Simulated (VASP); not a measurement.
Se: single point with PBEsol

Se:

```
CELL_PARAMETERS angstrom
4.01748 0.00000 0.00000
-2.00874 3.47924 0.00000
0.00000 0.00000 5.13807
ATOMIC_POSITIONS crystal
Se 0.24872 0.00000 0.33333
Se 0.00000 0.24872 0.66667
Se 0.75128 0.75128 0.00000
```

This cell differs from its parent crystal: in-plane strain -0.005.

```json
{
 "Program": "VASP 6.6.1",
 "Task": "single point",
 "Functional": "PBEsol",
 "Potentials or basis": "VASP PAW PBE potentials, release 64 (Se)",
 "Cutoff": "500 eV",
 "k mesh": "6 × 6 × 6",
 "Occupations": "gaussian, width 0.01 eV",
 "Spin": "no spin polarisation",
 "Dipole correction": "no",
 "Further INCAR settings": "ALGO = Normal; EDIFF = 1e-06; NBANDS = 16"
}
```

* Pressure: 0.5 GPa
* Largest force: 0.079 eV/Å
* Band gap on the k mesh: 0.38 eV

Forces in eV/Å, atoms in the order of the input:
```
Se   0.079  0.000  0.000
Se  -0.039  0.068  0.000
Se  -0.039 -0.068  0.000
```

Stress tensor (GPa, compression positive):
```
0.52 0.00 0.00
0.00 0.52 0.00
0.00 0.00 0.42
```

Levels at points of the mesh, in eV from the valence-band top:
```csv
k point,band 5,band 6,band 7,band 8,band 9,band 10,band 11,band 12,band 13,band 14
"(0.00, 0.00, 0.00)",-3.45,-3.45,-1.91,-1.91,-0.56,1.41,1.41,2.07,6.22,6.22
"(0.50, 0.00, 0.00)",-5.09,-3.89,-3.73,-1.51,-1.00,1.39,1.65,4.21,4.32,8.55
"(0.00, 0.00, 0.50)",-3.12,-3.12,-1.44,-1.35,-1.35,0.87,0.90,0.90,5.43,6.93
"(0.50, 0.00, 0.50)",-4.44,-4.32,-2.53,-2.05,-0.13,1.21,2.46,2.98,5.84,7.17
```

Run time: 30 s on 1 thread of Intel Xeon 8481C, with other jobs on the host, peak memory 0.19 GiB.

Caveat: the cell differs from its parent crystal (in-plane strain -0.005); the PAW data sets were made with another functional, which shifts forces and pressure a little. A k mesh can miss the band edges.
